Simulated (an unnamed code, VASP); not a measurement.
One calculation of SiO2, two programs

```xyz
9
Lattice="5.0216 0.0000 0.0000 -2.5108 4.3488 0.0000 0.0000 0.0000 5.5097" Properties=species:S:1:pos:R:3 pbc="T T T"
Si    2.3962   -0.0600    1.8585
Si   -1.2512    2.0955    3.6386
Si    1.3600    2.3072    0.0126
O     1.5217    0.9722    0.9540
O     3.1169    0.6537    3.1627
O     2.7731    2.7210    4.7879
O     0.2358    1.9641    4.3478
O    -1.1381    3.1183    2.3666
O     1.0332    3.6281    0.9101
```

Change from the starting cell: mode 4 frozen in at -0.295 Å and mode 17 at -0.025 Å (largest displacements).

Alike in both runs: task single point; functional PBE; k mesh 6 × 6 × 4; occupations gaussian, width 0.05 eV; no spin polarisation.

|  | VASP | unnamed code |
| --- | --- | --- |
| version | VASP 6.6.1 | unnamed code |
| potentials or method | VASP PAW PBE potentials, release 64 (Si, O) | scalar-relativistic, plane waves, PAW |
| plane-wave cutoff (eV) | 600 | 520 |
| valence electrons in the cell | 48 | 48 |

|  | VASP | unnamed code | unnamed code less VASP |
| --- | --- | --- | --- |
| gap on the k mesh at the Fermi level (eV) | 5.35 | 5.36 | +0.008 |
| least direct gap on the mesh (eV) | 5.47 | 5.48 | +0.006 |
| pressure (GPa) | -3.9 | -3.7 | +0.16 |
| traceless stress, the component that is largest in VASP (GPa) | -3.39 | -3.31 | +0.079 |
| rms of the force components (eV/Å) | 0.325 | 0.321 | -0.0042 |

Atom by atom the forces differ by 0.008 eV/Å (rms over components).

Time and hardware:

- unnamed code: 35 s of wall time on 2 threads of an Arm Neoverse N1, started by `dft run input.yaml --threads 2 --pin off --max-ram 4096MiB --backend cpu --events-out ev --progress --plain --runs-dir out`.

Each run was timed once on a shared host, so it is rough. A run may also have computed things that aren't shown. The unnamed code was a development build.
